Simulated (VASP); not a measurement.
# WSeS in VASP: single point with HSE06

Aim: the single point of WSeS with HSE06.

All numbers are computed with VASP 6.6.1; they aren't measurements. Logs are shortened: lines on timing, memory, paths and dates and some standing lists are left out, and cuts for length are marked.

**1. The cell of the first run**

The cell holds a slab with vacuum, 3 atoms: a = 3.263 Å, b = 3.263 Å, c = 30.533 Å, α = 90.00°, β = 90.00°, γ = 120.00°.

**2. Single point, HSE06**

POSCAR

```
WSeS
1.0
    3.2628297587      0.0000000000      0.0000000000
   -1.6314148794      2.8256934593      0.0000000000
    0.0000000000      0.0000000000     30.5333788144
W S Se
1 1 1
Direct
    0.0000000000      0.0000000000      0.2971836955
    0.3333333333      0.6666666667      0.3465573520
    0.6666666667      0.3333333333      0.2405371113
```

INCAR.step1

```
ALGO = Normal
DIPOL = 0.5 0.5 0.295
EDIFF = 1E-5
ENCUT = 400
GGA = PE
GGA_COMPAT = F
IDIPOL = 3
ISIF = 2
ISMEAR = -1
LASPH = T
LCHARG = F
LDIPOL = T
LREAL = F
LWAVE = T
NBANDS = 20
NELM = 120
NELMDL = -8
PREC = Accurate
SIGMA = 0.02
```

INCAR.step2

```
ALGO = Normal
DIPOL = 0.5 0.5 0.295
EDIFF = 1E-6
ENCUT = 400
GGA = PE
GGA_COMPAT = F
HFSCREEN = 0.2079
IDIPOL = 3
ISIF = 2
ISMEAR = -1
ISTART = 1
LASPH = T
LCHARG = F
LDIPOL = T
LHFCALC = T
LREAL = F
LWAVE = F
NBANDS = 20
NELM = 120
PREC = Accurate
PRECFOCK = Normal
SIGMA = 0.02
```

KPOINTS

```
k-points
0
Gamma
  6 6 1
```

Potentials or basis: VASP PAW PBE potentials, release 64 (W_sv, S, Se).

The run is started by

```sh
$ cat potpaw_PBE.64/W_sv/POTCAR potpaw_PBE.64/S/POTCAR potpaw_PBE.64/Se/POTCAR > POTCAR
$ cp INCAR.step1 INCAR
$ mpirun -np 1 vasp_std > vasp.out
$ cp INCAR.step2 INCAR
$ mpirun -np 1 vasp_std > vasp.out
```

OUTCAR:

```text
EDIFF = 1E-6
   ENCUT = 400
   GGA = PE
   HFSCREEN = 0.2079
   ISIF = 2
   ISMEAR = -1
   ISTART = 1
   LASPH = T
   LHFCALC = T
   LREAL = F
   NELM = 120
   PREC = Accurate
   PRECFOCK = Normal

 ion  position               nearest neighbor table
   1  0.000  0.000  0.297-   2 2.41   2 2.41   2 2.41   3 2.56   3 2.56   3 2.56
   2  0.333  0.667  0.347-   1 2.41   1 2.41   1 2.41
   3  0.667  0.333  0.241-   1 2.56   1 2.56   1 2.56

  LATTYP: Found a hexagonal cell.
 ALAT       =     3.2628297587
 C/A-ratio  =     9.3579441995

  Lattice vectors:

 A1 = (   3.2628297587,   0.0000000000,   0.0000000000)
 A2 = (  -1.6314148794,   2.8256934593,   0.0000000000)
 A3 = (   0.0000000000,   0.0000000000,  30.5333788144)

Analysis of symmetry for initial positions (statically):
=====================================================================
 Subroutine PRICEL returns:
 Original cell was already a primitive cell.

 Routine SETGRP: Setting up the symmetry group for a
 hexagonal supercell.

 Subroutine GETGRP returns: Found  6 space group operations
 (whereof  6 operations were pure point group operations)
 out of a pool of 24 trial point group operations.

The static configuration has the point symmetry C_3v.

Analysis of symmetry for dynamics (positions and initial velocities):
=====================================================================
 Subroutine PRICEL returns:
 Original cell was already a primitive cell.

 Routine SETGRP: Setting up the symmetry group for a
 hexagonal supercell.

 Subroutine GETGRP returns: Found  6 space group operations
 (whereof  6 operations were pure point group operations)
 out of a pool of 24 trial point group operations.

The dynamic configuration has the point symmetry C_3v.

 Subroutine INISYM returns: Found  6 space group operations
 (whereof  6 operations are pure point group operations),
 and found     1 'primitive' translations

----------------------------------------------------------------------------------------

                                     Primitive cell

  volume of cell :     281.5103

  direct lattice vectors                    reciprocal lattice vectors
     3.262829759  0.000000000  0.000000000     0.306482432  0.176947715  0.000000000
    -1.631414879  2.825693459  0.000000000     0.000000000  0.353895429  0.000000000
     0.000000000  0.000000000 30.533378814     0.000000000  0.000000000  0.032751043

  length of vectors
     3.262829759  3.262829759 30.533378814     0.353895429  0.353895429  0.032751043

  position of ions in fractional coordinates (direct lattice)
     0.000000000  0.000000000  0.297183696
     0.333333333  0.666666667  0.346557352
     0.666666667  0.333333333  0.240537111

  ion indices of the primitive-cell ions
   primitive index   ion index
                 1           1
                 2           2
                 3           3

----------------------------------------------------------------------------------------

 KPOINTS: k-points

Automatic generation of k-mesh.
 Grid dimensions read from file:
 generate k-points for:    6    6    1

 Generating k-lattice:

  Cartesian coordinates                     Fractional coordinates (reciprocal lattice)
     0.051080405  0.029491286  0.000000000     0.166666667  0.000000000  0.000000000
     0.000000000  0.058982572  0.000000000     0.000000000  0.166666667  0.000000000
     0.000000000  0.000000000  0.032751043     0.000000000  0.000000000  1.000000000

  Length of vectors
     0.058982572  0.058982572  0.032751043

  Shift w.r.t. Gamma in fractional coordinates (k-lattice)
     0.000000000  0.000000000  0.000000000

 Subroutine IBZKPT returns following result:
 ===========================================

 Found      7 irreducible k-points:

 Following reciprocal coordinates:
            Coordinates               Weight
  0.000000  0.000000  0.000000      1.000000
  0.166667  0.000000  0.000000      6.000000
  0.333333 -0.000000  0.000000      6.000000
  0.500000  0.000000  0.000000      3.000000
  0.166667  0.166667  0.000000      6.000000
  0.333333  0.166667  0.000000     12.000000
  0.333333  0.333333  0.000000      2.000000
   k-points           NKPTS =      7   k-points in BZ     NKDIM =     36   number of bands    NBANDS=     20
   number of dos      NEDOS =    301   number of ions     NIONS =      3
   total plane-waves  NPLWV = 115200
   dimension x,y,z NGX =    24 NGY =   24 NGZ =  200
   dimension x,y,z NGXF=    48 NGYF=   48 NGZF=  400
   ions per type =               1   1   1
   NGX,Y,Z   is equivalent  to a cutoff of  12.23, 12.23, 10.89 a.u.
   NGXF,Y,Z  is equivalent  to a cutoff of  24.46, 24.46, 21.78 a.u.
 SYSTEM =  unknown system
   PREC   = accura    normal or accurate (medium, high low for compatibility)
   ISTART =      1    job   : 0-new  1-cont  2-samecut
   ICHARG =      0    charge: 1-file 2-atom 10-const
   ISPIN  =      1    spin polarized calculation?
   LNONCOLLINEAR =      F non collinear calculations
   LSORBIT =      F    spin-orbit coupling
   LASPH  =      T    aspherical Exc in radial PAW
   ENCUT  =  400.0 eV  29.40 Ry    5.42 a.u.   5.32  5.32 49.79*2*pi/ulx,y,z
   NELM   =    120;   NELMIN=  2; NELMDL=  0     # of ELM steps
   EDIFF  = 0.1E-05   stopping-criterion for ELM
   LREAL  =      F    real-space projection
   EDIFFG = 0.1E-04   stopping-criterion for IOM
   NSW    =      0    number of steps for IOM
   IBRION =     -1    ionic relax: 0-MD 1-quasi-New 2-CG
   NFREE  =      0    steps in history (QN), initial steepest desc. (CG)
   ISIF   =      2    stress and relaxation
   ISYM   =      3    0-nonsym 1-usesym 2-fastsym
   POTIM  = 0.5000    time-step for ionic-motion
   TEBEG  =    0.0;   TEEND  =   0.0 temperature during run
   PSTRESS=    0.0 pullay stress
   NELECT =      26.0000    total number of electrons
   NUPDOWN=      -1.0000    fix difference up-down
   EMIN   =  10.00;   EMAX   =-10.00  energy-range for DOS
   EFERMI =   0.00;   METHOD = LEGACY
   ISMEAR =    -1;   SIGMA  =   0.02  broadening in eV -4-tet -1-fermi 0-gaus
   EFERMI_NEDOS =   21; number of points for ismear=-14 and -15
   IALGO  =     38    algorithm
   IMIX   =      1    mixing-type and parameters
     AMIX     =   0.40;   BMIX     =  1.00
     AMIX_MAG =   1.60;   BMIX_MAG =  1.00
  volume/ion in A,a.u.               =      93.84       633.24
  Fermi-wavevector in a.u.,A,eV,Ry     =   0.740005  1.398406  7.450646  0.547607
  Thomas-Fermi vector in A             =   1.834303
   LORBIT       =      0    0 simple, 1 ext, 2 COOP (PROOUT), +10 PAW based schemes
   GGA     = PE    functional components
   LHFCALC =     T    Hartree Fock is set to
   PRECFOCK=normal    Normal, Fast or Accurate (Low or Medium for compatibility)
   ENCUT4O =  -1.0   cutoff for four orbital integrals eV
   NKREDX  =     1    reduce k-point grid by
   NKREDY  =     1    reduce k-point grid by
   NKREDZ  =     1    reduce k-point grid by
   AEXX    =    0.2500 exact exchange contribution
   HFSCREEN=    0.2079 screening length (either q_TF or 0.3 A-1)
   HFSCREENC=   0.2079 screening length for correlation (either q_TF or 0.3 A-1)
   ENCUTFOCK=  -1.0 apply spherical cutoff to Coloumb kernel
   IVDW    =     0    specifies the selected vdW correction
   LEPSILON=     F    determine dielectric tensor
   LRPA    =     F    only Hartree local field effects (RPA)
 non-spin polarized calculation
  energy-cutoff  :      400.00
  volume of cell :      281.51
 maximum number of plane-waves:      5163
 NGX is ok and might be reduce to    24
  NGX = 16; NGY = 16; NGZ =150

 number of electron      26.0000000 magnetization

 dipolmoment           0.000000      0.000000      0.028387 electrons x Angstroem

 Free energy of the ion-electron system (eV)
  ---------------------------------------------------
  ext. energy  EPLUGINS =         0.00000000
  ---------------------------------------------------
  free energy    TOTEN  =       -25.92652373 eV

  energy without entropy =      -25.92652339  energy(sigma->0) =      -25.92652356

 E-fermi :  -2.3561     XC(G=0):  -2.1168

 val. band max:       -2.5978635510   @ k =   0.0000   0.0000   0.0000
 cond. band min:      -2.0923470999   @ k =   0.1667   0.1667   0.0000
 fundamental gap:      0.5055164511
 Fermi energy:        -2.3560925962

 k-point     1 :       0.0000    0.0000    0.0000
  band No.  band energies     occupation
      1     -81.5694      2.00000
      2     -44.2329      2.00000
      3     -44.2329      2.00000
      4     -44.2256      2.00000
      5     -19.6469      2.00000
      6     -18.1498      2.00000
[... 12 lines left out ...]
     19       2.3579      0.00000
     20       2.4048      0.00000

 k-point     2 :       0.1667    0.0000    0.0000
  band No.  band energies     occupation
      1     -81.5653      2.00000
      2     -44.3171      2.00000
      3     -44.2530      2.00000
      4     -44.2107      2.00000
      5     -19.1668      2.00000
      6     -17.9933      2.00000
[... 12 lines left out ...]
     19       2.9080      0.00000
     20       3.0068      0.00000

 k-point     3 :       0.3333   -0.0000    0.0000
  band No.  band energies     occupation
      1     -81.5572      2.00000
      2     -44.4808      2.00000
      3     -44.2931      2.00000
      4     -44.1805      2.00000
      5     -18.0793      2.00000
      6     -17.5608      2.00000
[... 12 lines left out ...]
     19       3.8743      0.00000
     20       4.2668      0.00000

 k-point     4 :       0.5000    0.0000    0.0000
  band No.  band energies     occupation
      1     -81.5532      2.00000
      2     -44.5607      2.00000
      3     -44.3132      2.00000
      4     -44.1651      2.00000
      5     -17.6957      2.00000
      6     -16.9357      2.00000
[... 12 lines left out ...]
     19       3.7562      0.00000
     20       4.8066      0.00000

 k-point     5 :       0.1667    0.1667    0.0000
  band No.  band energies     occupation
      1     -81.5593      2.00000
      2     -44.4250      2.00000
      3     -44.2987      2.00000
      4     -44.1881      2.00000
      5     -18.3375      2.00000
      6     -17.7320      2.00000
[... 12 lines left out ...]
     19       3.9485      0.00000
     20       4.0382      0.00000

 k-point     6 :       0.3333    0.1667    0.0000
  band No.  band energies     occupation
      1     -81.5532      2.00000
      2     -44.5195      2.00000
      3     -44.3554      2.00000
      4     -44.1653      2.00000
      5     -17.5359      2.00000
      6     -17.1579      2.00000
[... 12 lines left out ...]
     19       4.5053      0.00000
     20       5.2640      0.00000

 k-point     7 :       0.3333    0.3333    0.0000
  band No.  band energies     occupation
      1     -81.5512      2.00000
      2     -44.4637      2.00000
      3     -44.4622      2.00000
      4     -44.1578      2.00000
      5     -17.1675      2.00000
      6     -17.0175      2.00000
[... 12 lines left out ...]
     19       5.9822      0.00000
     20       6.2728      0.00000

------------------------ aborting loop because EDIFF is reached ----------------------------------------

 vacuum level on the upper side and lower side of the slab       (xc-potential included)         0.273        -0.273

  FORCE on cell =-STRESS in cart. coord.  units (eV):
  Direction    XX          YY          ZZ          XY          YZ          ZX
  --------------------------------------------------------------------------------------
  -------------------------------------------------------------------------------------
  Total       -0.9591335     -0.9591335     -0.9419980      0.0000000      0.0000000      0.0000000
  in kB       -5.4587764     -5.4587764     -5.3612522      0.0000000      0.0000000      0.0000000
  external PRESSURE =      -5.4262684 kB  Pullay stress =       0.0000000 kB

 VOLUME and BASIS-vectors are now :
 -----------------------------------------------------------------------------
  energy-cutoff  :      400.00
  volume of cell :      281.51
      direct lattice vectors                 reciprocal lattice vectors
     3.262829759  0.000000000  0.000000000     0.306482432  0.176947715  0.000000000
    -1.631414879  2.825693459  0.000000000     0.000000000  0.353895429  0.000000000
     0.000000000  0.000000000 30.533378814     0.000000000  0.000000000  0.032751043

 POSITION                                       TOTAL-FORCE (eV/Angst)
 -----------------------------------------------------------------------------------
      0.00000      0.00000      9.07402         0.000000      0.000000     -0.242579
     -0.00000      1.88380     10.58157        -0.000000     -0.000000     -0.150742
      1.63141      0.94190      7.34441         0.000000     -0.000000      0.393322
 -----------------------------------------------------------------------------------
    total drift:                               -0.000001      0.000000      0.000730

  FREE ENERGIE OF THE ION-ELECTRON SYSTEM (eV)
  ---------------------------------------------------
  free  energy   TOTEN  =       -25.9265237298 eV

  energy  without entropy=      -25.9265233890  energy(sigma->0) =      -25.92652356

 vacuum level on the upper side and lower side of the slab         2.667         2.110
```

It took 31 min on 1 thread of Intel Xeon 8259CL, shared host; peak memory 0.47 GiB.

What came out:

| Item | Value |
| --- | --- |
| Free energy | -25.9265 eV |
| Largest force | 0.393 eV/Å |
| Band gap on the k mesh | zero (bands 13 and 14 overlap by 0.96 eV) |

Forces in eV/Å, atoms in the order of the input:
```
W    0.000  0.000 -0.243
S    0.000  0.000 -0.151
Se   0.000  0.000  0.393
```

Levels at points of the mesh, in eV from the Fermi level:
| k point | band 10 | band 11 | band 12 | band 13 | band 14 | band 15 | band 16 | band 17 |
| --- | --- | --- | --- | --- | --- | --- | --- | --- |
| (0.00, 0.00, 0.00) | -3.88 | -1.00 | -0.95 | -0.95 | -0.24 | -0.24 | 4.00 | 4.11 |
| (0.50, 0.00, 0.00) | -4.87 | -3.86 | -2.49 | -2.12 | 1.87 | 2.54 | 4.19 | 4.34 |

Caveat: the k points lie up to 0.37 Å⁻¹ apart, too coarse for converged energies and pressures of a metal; the PAW data sets were made with another functional, which shifts forces and pressure a little; spin-orbit coupling is left out, which moves the levels of the heavy elements.
